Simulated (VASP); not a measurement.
Set up this calculation in VASP 6.6.1, as the native input.

```
Task                   : single point
Functional             : PBE
Dispersion             : D3(BJ)
Potentials or basis    : VASP PAW PBE potentials, release 64 (Si, Fe)
Cutoff                 : 520 eV
k mesh                 : 2 × 2 × 2
Occupations            : fermi-dirac, width 0.05 eV
Spin                   : collinear spin, ferromagnetic start
Starting moments       : [0.0, 0.0, 0.0, 0.0, 0.0, 0.0, 0.0, 0.0, 0.0, 0.0, 0.0, 0.0, 0.0, 0.0, 0.0, 0.0, 2.5] μB
Dipole correction      : no
Further INCAR settings : LREAL = Auto; ALGO = Normal; EDIFF = 1e-07; NBANDS = 54
```

The structure of FeSi16 (a cell with a defect) lies in POSCAR:

```
FeSi16
1.0
    0.0000000000      5.4300000000      5.4300000000
    5.4300000000      0.0000000000      5.4300000000
    5.4300000000      5.4300000000      0.0000000000
Si Fe
16 1
Direct
   -0.0006433276     -0.0007196771      0.0006004829
    0.1245851033      0.1241136708      0.1274832842
    0.0015664672     -0.0001558212      0.4992240477
    0.1245941674      0.1241413828      0.6236296299
   -0.0007083051      0.5010961878      0.0005602898
    0.1271207308      0.6245081656      0.1240872123
   -0.0007500284      0.5011315491      0.4988528683
    0.1245203838      0.6280978454      0.6235787577
    0.5018154761     -0.0009245516      0.0001883813
    0.6245836109      0.1273001204      0.1239616383
    0.5018323797     -0.0009628071      0.4987261778
    0.6296777592      0.1237034225      0.6231927345
    0.4999293820      0.5000843032     -0.0000513208
    0.6245229681      0.6243093667      0.1239103908
    0.5017717367      0.5007260040      0.4986721754
    0.6244863195      0.6242758993      0.6271659581
    0.2515056765      0.2499082394      0.7491945918
```

These files were run (other wordings do the same):

INCAR

```
PREC = Accurate
ENCUT = 520
EDIFF = 1E-7
ISMEAR = -1
SIGMA = 0.05
LREAL = Auto
LASPH = T
NELM = 150
ALGO = Normal
ISIF = 2
LWAVE = F
LCHARG = F
ISPIN = 2
MAGMOM = 0 0 0 0 0 0 0 0 0 0 0 0 0 0 0 0 2.5
LORBIT = 11
LMAXMIX = 4
GGA = PE
IVDW = 12
NBANDS = 54
```

KPOINTS

```
regular mesh
0
Gamma
  2 2 2
```

Potentials or basis: VASP PAW PBE potentials, release 64 (Si, Fe).

Command:

```console
$ cat potpaw_PBE.64/Si/POTCAR potpaw_PBE.64/Fe/POTCAR > POTCAR
$ mpirun -np 1 vasp_std > vasp.out
```

Results of the run:

- Pressure: -0.4 GPa
- Largest force: 0.016 eV/Å
- Net moment: 2.20 μB per cell
- Site moments: Si +0.00, +0.03, -0.00, +0.01, +0.04 (each value once); Fe +1.76 μB
- Valence electrons inside the program's atomic spheres: Si 1.69, 1.70, 1.71 (each value once); Fe 7.31
- Dispersion energy per atom: -0.324 eV

Caveat: the k points lie up to 0.50 Å⁻¹ apart.

Wall time 9.3 min on 1 thread of Intel(R) Xeon(R) Platinum 8488C (Sapphire Rapids) (shared host), peak memory 0.72 GiB.
